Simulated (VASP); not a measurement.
# Mg in VASP: single point with PBEsol

Aim: the single point of Mg with PBEsol.

All numbers are computed with VASP 6.6.1; they aren't measurements. Logs are shortened: lines on timing, memory, paths and dates and some standing lists are left out, and cuts for length are marked.

### Step 1. The cell of the first run

The cell holds a slab with vacuum, 3 atoms: a = 3.141 Å, b = 3.141 Å, c = 25.472 Å, α = 90.00°, β = 90.00°, γ = 120.00°.

### Step 2. Single point, PBEsol

Contents of INCAR:

```
SYSTEM = Mg
PREC = Accurate
ENCUT = 520
EDIFF = 1E-6
ISMEAR = 1
SIGMA = 0.1
LREAL = .False.
LASPH = .True.
NELM = 120
ALGO = Normal
ISIF = 2
LWAVE = .False.
LCHARG = .True.
LDIPOL = .True.
IDIPOL = 3
DIPOL = 0.5 0.5 0.374
GGA = PS
LELF = .True.
LVHAR = .True.
LVACPOTAV = .True.
NBANDS = 10
GGA_COMPAT = .False.
NELMDL = -8
```

Contents of KPOINTS:

```
Automatic mesh
0
Gamma
  12 12 1
  0 0 0
```

Contents of POSCAR:

```
Mg
1.0
    3.1406558096      0.0000000000      0.0000000000
   -1.5703279048      2.7198877157      0.0000000000
    0.0000000000      0.0000000000     25.4720565957
Mg
3
Direct
    0.6666666667      0.3333333333      0.2748109472
    0.3333333333      0.6666666667      0.3747320911
    0.6666666667      0.3333333333      0.4733520479
```

Potentials or basis: VASP PAW PBE potentials, release 64 (Mg).

Run with:

```bash
> cat potpaw_PBE.64/Mg/POTCAR > POTCAR
> mpirun -np 1 vasp_std > vasp.out
```

OUTCAR:

```text
SYSTEM = Mg
   PREC = Accurate
   ENCUT = 520
   EDIFF = 1E-6
   ISMEAR = 1
   LREAL = .False.
   LASPH = .True.
   NELM = 120
   ISIF = 2
   GGA = PS
   NELMDL = -8

 ion  position               nearest neighbor table
   1  0.667  0.333  0.275-   2 3.13   2 3.13   2 3.13
   2  0.333  0.667  0.375-   3 3.10   3 3.10   3 3.10   1 3.13   1 3.13   1 3.13
   3  0.667  0.333  0.473-   2 3.10   2 3.10   2 3.10

  LATTYP: Found a hexagonal cell.
 ALAT       =     3.1406558096
 C/A-ratio  =     8.1104260193

  Lattice vectors:

 A1 = (   3.1406558096,   0.0000000000,   0.0000000000)
 A2 = (  -1.5703279048,   2.7198877157,   0.0000000000)
 A3 = (   0.0000000000,   0.0000000000,  25.4720565957)

Analysis of symmetry for initial positions (statically):
=====================================================================
 Subroutine PRICEL returns:
 Original cell was already a primitive cell.

 Routine SETGRP: Setting up the symmetry group for a
 hexagonal supercell.

 Subroutine GETGRP returns: Found  6 space group operations
 (whereof  6 operations were pure point group operations)
 out of a pool of 24 trial point group operations.

The static configuration has the point symmetry C_3v.

Analysis of symmetry for dynamics (positions and initial velocities):
=====================================================================
 Subroutine PRICEL returns:
 Original cell was already a primitive cell.

 Routine SETGRP: Setting up the symmetry group for a
 hexagonal supercell.

 Subroutine GETGRP returns: Found  6 space group operations
 (whereof  6 operations were pure point group operations)
 out of a pool of 24 trial point group operations.

The dynamic configuration has the point symmetry C_3v.

 Subroutine INISYM returns: Found  6 space group operations
 (whereof  6 operations are pure point group operations),
 and found     1 'primitive' translations

----------------------------------------------------------------------------------------

                                     Primitive cell

  volume of cell :     217.5882

  direct lattice vectors                    reciprocal lattice vectors
     3.140655810  0.000000000  0.000000000     0.318404837  0.183831118  0.000000000
    -1.570327905  2.719887716  0.000000000     0.000000000  0.367662236  0.000000000
     0.000000000  0.000000000 25.472056596     0.000000000  0.000000000  0.039258707

  length of vectors
     3.140655810  3.140655810 25.472056596     0.367662236  0.367662236  0.039258707

  position of ions in fractional coordinates (direct lattice)
     0.666666667  0.333333333  0.274810947
     0.333333333  0.666666667  0.374732091
     0.666666667  0.333333333  0.473352048

  ion indices of the primitive-cell ions
   primitive index   ion index
                 1           1
                 2           2
                 3           3

----------------------------------------------------------------------------------------

 KPOINTS: Automatic mesh

Automatic generation of k-mesh.
 Grid dimensions read from file:
 generate k-points for:   12   12    1

 Generating k-lattice:

  Cartesian coordinates                     Fractional coordinates (reciprocal lattice)
     0.026533736  0.015319260  0.000000000     0.083333333 -0.000000000  0.000000000
     0.000000000  0.030638520  0.000000000     0.000000000  0.083333333  0.000000000
     0.000000000  0.000000000  0.039258707     0.000000000  0.000000000  1.000000000

  Length of vectors
     0.030638520  0.030638520  0.039258707

  Shift w.r.t. Gamma in fractional coordinates (k-lattice)
     0.000000000  0.000000000  0.000000000

 Subroutine IBZKPT returns following result:
 ===========================================

 Found     19 irreducible k-points:

 Following reciprocal coordinates:
            Coordinates               Weight
  0.000000  0.000000  0.000000      1.000000
  0.083333 -0.000000  0.000000      6.000000
  0.166667  0.000000  0.000000      6.000000
  0.250000 -0.000000  0.000000      6.000000
  0.333333 -0.000000  0.000000      6.000000
  0.416667  0.000000  0.000000      6.000000
[... 11 lines left out ...]
  0.333333  0.250000  0.000000     12.000000
  0.333333  0.333333  0.000000      2.000000
   k-points           NKPTS =     19   k-points in BZ     NKDIM =     19   number of bands    NBANDS=     10
   number of dos      NEDOS =    301   number of ions     NIONS =      3
   total plane-waves  NPLWV = 110592
   dimension x,y,z NGX =    24 NGY =   24 NGZ =  192
   dimension x,y,z NGXF=    48 NGYF=   48 NGZF=  384
   ions per type =               3
   NGX,Y,Z   is equivalent  to a cutoff of  12.70, 12.70, 12.53 a.u.
   NGXF,Y,Z  is equivalent  to a cutoff of  25.41, 25.41, 25.06 a.u.
 SYSTEM =  Mg
   PREC   = accura    normal or accurate (medium, high low for compatibility)
   ISTART =      0    job   : 0-new  1-cont  2-samecut
   ICHARG =      2    charge: 1-file 2-atom 10-const
   ISPIN  =      1    spin polarized calculation?
   LNONCOLLINEAR =      F non collinear calculations
   LSORBIT =      F    spin-orbit coupling
   LASPH  =      T    aspherical Exc in radial PAW
   ENCUT  =  520.0 eV  38.22 Ry    6.18 a.u.   5.84  5.84 47.36*2*pi/ulx,y,z
   NELM   =    120;   NELMIN=  2; NELMDL= -8     # of ELM steps
   EDIFF  = 0.1E-05   stopping-criterion for ELM
   LREAL  =      F    real-space projection
   EDIFFG = 0.1E-04   stopping-criterion for IOM
   NSW    =      0    number of steps for IOM
   IBRION =     -1    ionic relax: 0-MD 1-quasi-New 2-CG
   NFREE  =      0    steps in history (QN), initial steepest desc. (CG)
   ISIF   =      2    stress and relaxation
   ISYM   =      2    0-nonsym 1-usesym 2-fastsym
   POTIM  = 0.5000    time-step for ionic-motion
   TEBEG  =    0.0;   TEEND  =   0.0 temperature during run
   PSTRESS=    0.0 pullay stress
   NELECT =       6.0000    total number of electrons
   NUPDOWN=      -1.0000    fix difference up-down
   EMIN   =  10.00;   EMAX   =-10.00  energy-range for DOS
   EFERMI =   0.00;   METHOD = LEGACY
   ISMEAR =     1;   SIGMA  =   0.10  broadening in eV -4-tet -1-fermi 0-gaus
   EFERMI_NEDOS =   21; number of points for ismear=-14 and -15
   IALGO  =     38    algorithm
   IMIX   =      4    mixing-type and parameters
     AMIX     =   0.40;   BMIX     =  1.00
     AMIX_MAG =   1.60;   BMIX_MAG =  1.00
  volume/ion in A,a.u.               =      72.53       489.45
  Fermi-wavevector in a.u.,A,eV,Ry     =   0.494592  0.934643  3.328270  0.244621
  Thomas-Fermi vector in A             =   1.499606
   LORBIT       =      0    0 simple, 1 ext, 2 COOP (PROOUT), +10 PAW based schemes
   GGA     = PS    functional components
   LHFCALC =     F    Hartree Fock is set to
   AEXX    =    0.0000 exact exchange contribution
   IVDW    =     0    specifies the selected vdW correction
   LEPSILON=     F    determine dielectric tensor
   LRPA    =     F    only Hartree local field effects (RPA)
 non-spin polarized calculation
 Methfessel and Paxton  Order N= 1 SIGMA  =   0.10
  energy-cutoff  :      520.00
  volume of cell :      217.59
 maximum number of plane-waves:      5890
 NGX is ok and might be reduce to    24

 dipolmoment           0.000000      0.000000     -0.000088 electrons x Angstroem

 number of electron       6.0000000 magnetization

 dipolmoment           0.000000      0.000000      0.000060 electrons x Angstroem

 Free energy of the ion-electron system (eV)
  ---------------------------------------------------
  ext. energy  EPLUGINS =         0.00000000
  ---------------------------------------------------
  free energy    TOTEN  =        -4.46250206 eV

  energy without entropy =       -4.45937126  energy(sigma->0) =       -4.46145846

 E-fermi :  -1.7501     XC(G=0):  -3.3014

 val. band max:       -1.7810137368   @ k =   0.3333   0.2500   0.0000
 cond. band min:      -1.7412706996   @ k =   0.3333   0.3333   0.0000
 fundamental gap:      0.0397430372
 Fermi energy:        -1.7500575925

 k-point     1 :       0.0000    0.0000    0.0000
  band No.  band energies     occupation
      1      -8.3855      2.00000
      2      -7.0242      2.00000
      3      -4.8533      2.00000
      4      -2.6357      2.00000
      5       0.0011     -0.00000
      6       1.5066      0.00000
      7       1.9700      0.00000
      8       2.7536      0.00000
      9       2.8000      0.00000
     10       4.4189      0.00000

 k-point     2 :       0.0833   -0.0000    0.0000
  band No.  band energies     occupation
      1      -8.2444      2.00000
      2      -6.8844      2.00000
      3      -4.7143      2.00000
      4      -2.5037      2.00000
      5       0.1347     -0.00000
      6       1.6442      0.00000
      7       2.1098      0.00000
      8       2.8913      0.00000
      9       2.9375      0.00000
     10       4.5512      0.00000

 k-point     3 :       0.1667    0.0000    0.0000
  band No.  band energies     occupation
      1      -7.8224      2.00000
      2      -6.4662      2.00000
      3      -4.2994      2.00000
      4      -2.1076      2.00001
      5       0.5291      0.00000
      6       2.0544      0.00000
      7       2.5274      0.00000
      8       3.2989      0.00000
      9       3.3451      0.00000
     10       4.8892      0.00000
[... 183 lines left out ...]
 k-point    18 :       0.3333    0.2500    0.0000
  band No.  band energies     occupation
      1      -3.3222      2.00000
      2      -2.0638      2.00008
      3      -1.7810      1.49715
      4      -0.4215     -0.00000
      5      -0.3911     -0.00000
      6       0.4975      0.00000
      7       1.4353      0.00000
      8       2.0481      0.00000
      9       2.2835      0.00000
     10       3.5466      0.00000

 k-point    19 :       0.3333    0.3333    0.0000
  band No.  band energies     occupation
      1      -1.9664      2.00910
      2      -1.9632      2.01024
      3      -1.7413      0.85191
      4      -1.0408     -0.00000
      5      -0.7461     -0.00000
      6       0.4193      0.00000
      7       1.2224      0.00000
      8       2.1324      0.00000
      9       2.2015      0.00000
     10       3.4723      0.00000

------------------------ aborting loop because EDIFF is reached ----------------------------------------

  FORCE on cell =-STRESS in cart. coord.  units (eV):
  Direction    XX          YY          ZZ          XY          YZ          ZX
  --------------------------------------------------------------------------------------
  -------------------------------------------------------------------------------------
  Total       -0.2400459     -0.2400459      0.6389737     -0.0000000      0.0000000      0.0000000
  in kB       -1.7675415     -1.7675415      4.7049850     -0.0000000      0.0000000      0.0000000
  external PRESSURE =       0.3899673 kB  Pullay stress =       0.0000000 kB

 VOLUME and BASIS-vectors are now :
 -----------------------------------------------------------------------------
  energy-cutoff  :      520.00
  volume of cell :      217.59
      direct lattice vectors                 reciprocal lattice vectors
     3.140655810  0.000000000  0.000000000     0.318404837  0.183831118  0.000000000
    -1.570327905  2.719887716  0.000000000     0.000000000  0.367662236  0.000000000
     0.000000000  0.000000000 25.472056596     0.000000000  0.000000000  0.039258707

 POSITION                                       TOTAL-FORCE (eV/Angst)
 -----------------------------------------------------------------------------------
      1.57033      0.90663      7.00000        -0.000000      0.000000     -0.100168
     -0.00000      1.81326      9.54520         0.000000     -0.000000     -0.053947
      1.57033      0.90663     12.05725        -0.000000      0.000000      0.154115
 -----------------------------------------------------------------------------------
    total drift:                               -0.000000      0.000000      0.000012

  FREE ENERGIE OF THE ION-ELECTRON SYSTEM (eV)
  ---------------------------------------------------
  free  energy   TOTEN  =        -4.4625020580 eV

  energy  without entropy=       -4.4593712642  energy(sigma->0) =       -4.46145846

 vacuum level on the upper side and lower side of the slab         2.050         2.049
```

It took 1.9 min on 1 thread of Intel Xeon (Emerald Rapids), shared host; peak memory 0.31 GiB.

What came out:

| Property | Result |
| --- | --- |
| Free energy | -4.4625 eV |
| Largest force | 0.154 eV/Å |
| Band gap on the k mesh | zero (bands 3 and 4 overlap by 1.29 eV) |

Forces on the atoms (eV/Å):
```
Mg   0.000  0.000 -0.100
Mg   0.000  0.000 -0.054
Mg   0.000  0.000  0.154
```

Caveat: the PAW data sets were made with another functional, which shifts forces and pressure a little.

The gap in the log of VASP goes by the Fermi energy; the results here count the filled bands.